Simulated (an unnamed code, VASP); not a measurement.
**Two plane-wave programs on C**

Contents of INCAR:

```
PREC = Accurate ; ENCUT = 520
EDIFF = 1E-7 ; ISMEAR = 0
SIGMA = 0.05 ; LREAL = F
LASPH = T ; NELM = 80
ALGO = Normal ; ISIF = 2
LWAVE = F ; LCHARG = F
GGA = PE ; IVDW = 12
NBANDS = 11
```

Contents of KPOINTS:

```
Automatic mesh
0
Gamma
  15 15 15
```

POSCAR

```
C
1.0
    1.2324984681      0.7115833223      3.3613878357
   -1.2324984681      0.7115833223      3.3613878357
    0.0000000000     -1.4231666447      3.3613878357
C
2
Direct
    0.1853591091      0.1853591091      0.1431996050
    0.8146408909      0.8146408909      0.8568003950
```

Input for the unnamed code:

```yaml
crystal:
  lattice:
    - [1.2324984681, 0.7115833223, 3.3613878357]
    - [-1.2324984681, 0.7115833223, 3.3613878357]
    - [0.0, -1.4231666447, 3.3613878357]
  atoms:
    - { symbol: C, position: [0.1853591091, 0.1853591091, 0.143199605] }
    - { symbol: C, position: [0.8146408909, 0.8146408909, 0.856800395] }
basis:
  ecutwfc: 520.0
kpoints:
  mp_grid: { grid: [15, 15, 15] }
hamiltonian:
  xc: pbe
  dispersion: d3bj
scf:
  occupations: { method: gaussian, width: 0.05 }
output:
  forces: true
  stress: true
  eigenvalues: true
```

Change from the starting cell: mode 4 frozen in at +0.048 Å and mode 6 at +0.060 Å (largest displacements).

Alike in both runs: task single point; functional PBE; dispersion D3(BJ); k mesh 15 × 15 × 15; occupations gaussian, width 0.05 eV; no spin polarisation.

|  | VASP | unnamed code |
| --- | --- | --- |
| version | VASP 6.6.1 | unnamed code |
| potentials or method | VASP PAW PBE potentials, release 64 (C) | scalar-relativistic, plane waves, PAW |
| plane-wave cutoff (eV) | 520 | 520 |
| valence electrons in the cell | 8 | 8 |

```tsv
	VASP	unnamed code	unnamed code less VASP
gap on the k mesh at the Fermi level (eV)	0.61	0.61	+0.001
least direct gap on the mesh (eV)	0.66	0.66	+0.001
pressure (GPa)	5.4	5.1	-0.35
traceless stress, the component that is largest in VASP (GPa)	14.29	13.85	-0.444
rms of the force components (eV/Å)	3.228	3.224	-0.0039
```

Atom by atom the forces differ by 0.005 eV/Å (rms over components).

How long it took:

|  | unnamed code | VASP |
| --- | --- | --- |
| wall time | 3.2 s | not given |
| run on | 1 thread | 1 core |
| processor | AMD EPYC 9R45 (Zen 5) | Intel Xeon 6975P-C (Granite Rapids) |
| launch command | `dft run input.yaml --threads 1 --pin off --max-ram 2048MiB --backend cpu --events-out ev --progress --plain --runs-dir out` | `mpirun -np 1 vasp_std > vasp.out` |

Each run was timed once on a shared host, so it is rough. A time includes anything else that the run computed. The unnamed code was a development build. These times show the scale of the cost.
